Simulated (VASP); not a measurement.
PtSe2: single point with HSE06

System: PtSe2, a slab with vacuum.

```
Pt Se
1.0
     3.62873    0.00000    0.00000
    -1.81437    3.20671    0.00000
     0.00000    0.00000   30.06206
Pt Se
1 2
Direct
  0.00000 0.00000 0.29938
  0.33110 0.66220 0.34391
  0.66890 0.33780 0.25486
```

This cell differs from its parent crystal: uniaxial x strain -2.0%.

| Item | Value |
| --- | --- |
| Program | VASP 6.6.1 |
| Task | single point |
| Functional | HSE06 |
| Potentials or basis | VASP PAW PBE potentials, release 64 (Pt, Se) |
| Cutoff | 520 eV |
| k mesh | 6 × 6 × 1 |
| Occupations | gaussian, width 0.01 eV |
| Spin | no spin polarisation |
| Dipole correction | yes |
| Grid for exact exchange (PRECFOCK) | Normal |
| Further INCAR settings | ALGO = Normal; EDIFF = 1e-06; NBANDS = 18 |
| Share of exact exchange | 0.25 |
| Screening parameter | 0.2079 1/Å |

```yaml
Largest_force: 0.291 eV/Å
Band_gap_on_the_k_mesh: 2.05 eV (least direct gap 2.21 eV)
```

Forces on the atoms (eV/Å):
```
Pt   0.000  0.000  0.000
Se   0.000  0.000 -0.291
Se   0.000  0.000  0.291
```

Levels at points of the mesh, in eV from the valence-band top:
| k point | band 9 | band 10 | band 11 | band 12 | band 13 | band 14 |
| --- | --- | --- | --- | --- | --- | --- |
| (0.00, 0.00, 0.00) | -0.93 | -0.16 | 0.00 | 3.51 | 3.53 | 5.12 |
| (0.50, 0.00, 0.00) | -2.71 | -2.18 | -1.84 | 3.01 | 3.26 | 5.36 |
| (0.00, 0.50, 0.00) | -2.80 | -1.98 | -1.97 | 2.97 | 3.29 | 5.46 |

It took 44 min on 1 thread of Intel(R) Xeon(R) Platinum 8259CL CPU @ 2.50GHz (Skylake/Cascade Lake), on a shared host, peak memory 0.69 GiB.

Caveat: the cell differs from its parent crystal (uniaxial x strain -2.0%); the PAW data sets were made with another functional, which shifts forces and pressure a little; spin-orbit coupling is left out, which moves the levels of the heavy elements.
